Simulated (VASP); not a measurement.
# Sb (P6_3/mmc) in VASP: single point with PBEsol

Aim: the single point of Sb with PBEsol.

Program: VASP 6.6.1. These are calculated values, not measurements. Logs are shortened: lines on timing, memory, paths and dates and some standing lists are left out, and cuts for length are marked.

## Step 1: The cell of the first run

Symmetry: P6_3/mmc, No. 194, hexagonal system. Conventional cell: a = 3.315 Å, b = 3.315 Å, c = 5.496 Å, α = 90.00°, β = 90.00°, γ = 120.00°. Within 4.4 Å of Sb (site symmetry -6m2) lie 12 Sb at 3.32 to 3.35 Å.

This isn't the form of Sb at room conditions, which is rhombohedral.

## Step 2: Single point, PBEsol

Contents of INCAR:

```
PREC = Accurate ; ENCUT = 500
EDIFF = 1E-6 ; ISMEAR = 0
SIGMA = 0.1 ; LREAL = False
LASPH = True ; NELM = 120
ALGO = Normal ; ISIF = 2
LWAVE = False ; LCHARG = False
GGA = PS ; NBANDS = 12
GGA_COMPAT = False
```

Contents of KPOINTS:

```
Automatic mesh
0
Gamma
  12 12 7
```

Contents of POSCAR:

```
Sb
1.0
    3.3151761857      0.0000000000      0.0000000000
   -1.6575880928      2.8710267948      0.0000000000
    0.0000000000      0.0000000000      5.4956168469
Sb
2
Direct
    0.3333333333      0.6666666667      0.2500000000
    0.6666666667      0.3333333333      0.7500000000
```

Potentials or basis: VASP PAW PBE potentials, release 64 (Sb).

Run with:

```console
$ cat potpaw_PBE.64/Sb/POTCAR > POTCAR
$ mpirun -np 1 vasp_std > vasp.out
```

OUTCAR:

```text
PREC = Accurate
   ENCUT = 500
   EDIFF = 1E-6
   ISMEAR = 0
   LREAL = False
   LASPH = True
   NELM = 120
   ISIF = 2
   GGA = PS

 ion  position               nearest neighbor table
   1  0.333  0.667  0.250-   2 3.35   2 3.35   2 3.35   2 3.35   2 3.35   2 3.35
   2  0.667  0.333  0.750-   1 3.35   1 3.35   1 3.35   1 3.35   1 3.35   1 3.35

  LATTYP: Found a hexagonal cell.
 ALAT       =     3.3151761857
 C/A-ratio  =     1.6577148661

  Lattice vectors:

 A1 = (   3.3151761857,   0.0000000000,   0.0000000000)
 A2 = (  -1.6575880928,   2.8710267948,   0.0000000000)
 A3 = (   0.0000000000,   0.0000000000,   5.4956168469)

Analysis of symmetry for initial positions (statically):
=====================================================================
 Subroutine PRICEL returns:
 Original cell was already a primitive cell.

 Routine SETGRP: Setting up the symmetry group for a
 hexagonal supercell.

 Subroutine GETGRP returns: Found 24 space group operations
 (whereof 12 operations were pure point group operations)
 out of a pool of 24 trial point group operations.

The static configuration has the point symmetry D_3d.
 The point group associated with its full space group is D_6h.

Analysis of symmetry for dynamics (positions and initial velocities):
=====================================================================
 Subroutine PRICEL returns:
 Original cell was already a primitive cell.

 Routine SETGRP: Setting up the symmetry group for a
 hexagonal supercell.

 Subroutine GETGRP returns: Found 24 space group operations
 (whereof 12 operations were pure point group operations)
 out of a pool of 24 trial point group operations.

The dynamic configuration has the point symmetry D_3d.
 The point group associated with its full space group is D_6h.

 Subroutine INISYM returns: Found 24 space group operations
 (whereof 12 operations are pure point group operations),
 and found     1 'primitive' translations

----------------------------------------------------------------------------------------

                                     Primitive cell

  volume of cell :      52.3071

  direct lattice vectors                    reciprocal lattice vectors
     3.315176186  0.000000000  0.000000000     0.301643093  0.174153721  0.000000000
    -1.657588093  2.871026795  0.000000000     0.000000000  0.348307442  0.000000000
     0.000000000  0.000000000  5.495616847     0.000000000  0.000000000  0.181963195

  length of vectors
     3.315176186  3.315176186  5.495616847     0.348307442  0.348307442  0.181963195
[... 91 lines left out ...]
   PSTRESS=    0.0 pullay stress
   NELECT =      10.0000    total number of electrons
   NUPDOWN=      -1.0000    fix difference up-down
   EMIN   =  10.00;   EMAX   =-10.00  energy-range for DOS
   EFERMI =   0.00;   METHOD = LEGACY
   ISMEAR =     0;   SIGMA  =   0.10  broadening in eV -4-tet -1-fermi 0-gaus
   EFERMI_NEDOS =   21; number of points for ismear=-14 and -15
   IALGO  =     38    algorithm
   IMIX   =      4    mixing-type and parameters
     AMIX     =   0.40;   BMIX     =  1.00
     AMIX_MAG =   1.60;   BMIX_MAG =  1.00
  volume/ion in A,a.u.               =      26.15       176.49
  Fermi-wavevector in a.u.,A,eV,Ry     =   0.943093  1.782188 12.101365  0.889425
  Thomas-Fermi vector in A             =   2.070767
   LORBIT       =      0    0 simple, 1 ext, 2 COOP (PROOUT), +10 PAW based schemes
   GGA     = PS    functional components
   LHFCALC =     F    Hartree Fock is set to
   AEXX    =    0.0000 exact exchange contribution
   IVDW    =     0    specifies the selected vdW correction
   LEPSILON=     F    determine dielectric tensor
   LRPA    =     F    only Hartree local field effects (RPA)
 non-spin polarized calculation
 Gauss-broadening in eV      SIGMA  =   0.10
  energy-cutoff  :      500.00
  volume of cell :       52.31
 maximum number of plane-waves:      1356
   NGX = 13   NGY = 13   NGZ = 21

 number of electron      10.0000000 magnetization

 Free energy of the ion-electron system (eV)
  ---------------------------------------------------
  ext. energy  EPLUGINS =         0.00000000
  ---------------------------------------------------
  free energy    TOTEN  =        -8.66826028 eV

  energy without entropy =       -8.66136977  energy(sigma->0) =       -8.66481503

 E-fermi :   8.7907     XC(G=0): -10.4577

 val. band max:        8.7878717894   @ k =   0.2500   0.2500   0.2857
 cond. band min:       8.8221024207   @ k =   0.0000   0.0000   0.4286
 fundamental gap:      0.0342306314
 Fermi energy:         8.7906689991

 k-point     1 :       0.0000    0.0000    0.0000
  band No.  band energies     occupation
      1      -4.4073      2.00000
      2      -0.6283      2.00000
      3       2.7173      2.00000
      4      12.6485      0.00000
      5      12.6485      0.00000
      6      14.1421      0.00000
      7      14.2707      0.00000
      8      14.2707      0.00000
      9      16.8008      0.00000
     10      17.7901      0.00000
     11      18.9145      0.00000
     12      18.9145      0.00000
[... 331 lines left out ...]
 k-point    24 :       0.3333    0.0000    0.1429
  band No.  band energies     occupation
      1      -2.3145      2.00000
      2       0.5953      2.00000
      3       4.6754      2.00000
      4       5.7905      2.00000
      5       7.7027      2.00000
      6       9.9092      0.00000
      7      11.2903      0.00000
      8      12.7417      0.00000
      9      13.9691      0.00000
     10      15.9114      0.00000
     11      17.3179      0.00000
     12      18.8314      0.00000

 [... further k-points ...]

------------------------ aborting loop because EDIFF is reached ----------------------------------------

  FORCE on cell =-STRESS in cart. coord.  units (eV):
  Direction    XX          YY          ZZ          XY          YZ          ZX
  --------------------------------------------------------------------------------------
  -------------------------------------------------------------------------------------
  Total        0.1245186      0.1245186     -0.2007873      0.0000000      0.0000000      0.0000000
  in kB        3.8140324      3.8140324     -6.1501624      0.0000000      0.0000000      0.0000000
  external PRESSURE =       0.4926341 kB  Pullay stress =       0.0000000 kB

 VOLUME and BASIS-vectors are now :
 -----------------------------------------------------------------------------
  energy-cutoff  :      500.00
  volume of cell :       52.31
      direct lattice vectors                 reciprocal lattice vectors
     3.315176186  0.000000000  0.000000000     0.301643093  0.174153721  0.000000000
    -1.657588093  2.871026795  0.000000000     0.000000000  0.348307442  0.000000000
     0.000000000  0.000000000  5.495616847     0.000000000  0.000000000  0.181963195

 POSITION                                       TOTAL-FORCE (eV/Angst)
 -----------------------------------------------------------------------------------
     -0.00000      1.91402      1.37390        -0.000000     -0.000000      0.000000
      1.65759      0.95701      4.12171         0.000000      0.000000      0.000000
 -----------------------------------------------------------------------------------
    total drift:                               -0.000000      0.000000      0.000000

  FREE ENERGIE OF THE ION-ELECTRON SYSTEM (eV)
  ---------------------------------------------------
  free  energy   TOTEN  =        -8.6682602823 eV

  energy  without entropy=       -8.6613697696  energy(sigma->0) =       -8.66481503
```

stdout:

```text
POSCAR found type information on POSCAR Sb
 POSCAR found :  1 types and       2 ions
 scaLAPACK will be used
 -----------------------------------------------------------------------------
|                                                                             |
|                                                                             |
|     You enforced a specific xc type in the INCAR file but a different       |
|     I HOPE YOU KNOW WHAT YOU ARE DOING!                                     |
|                                                                             |
 -----------------------------------------------------------------------------

 LDA part: xc-table for (Slater+PW92), standard interpolation
 POSCAR, INCAR and KPOINTS ok, starting setup
 FFT: planning ... GRIDC
 FFT: planning ... GRID_SOFT
 FFT: planning ... GRID
 WAVECAR not read
 entering main loop
```

It took 17 s on 1 thread of Intel Xeon 8481C, shared host; peak memory 0.18 GiB.

Results:

```yaml
Free_energy: -8.6683 eV
Pressure: 0.0 GPa
Band_gap_on_the_k_mesh: zero (bands 5 and 6 overlap by 7.53 eV)
```

Caveat: the PAW data sets were made with another functional, which shifts forces and pressure a little; spin-orbit coupling is left out, which moves the levels of the heavy elements.

The gap in the log of VASP goes by the Fermi energy; the results here count the filled bands.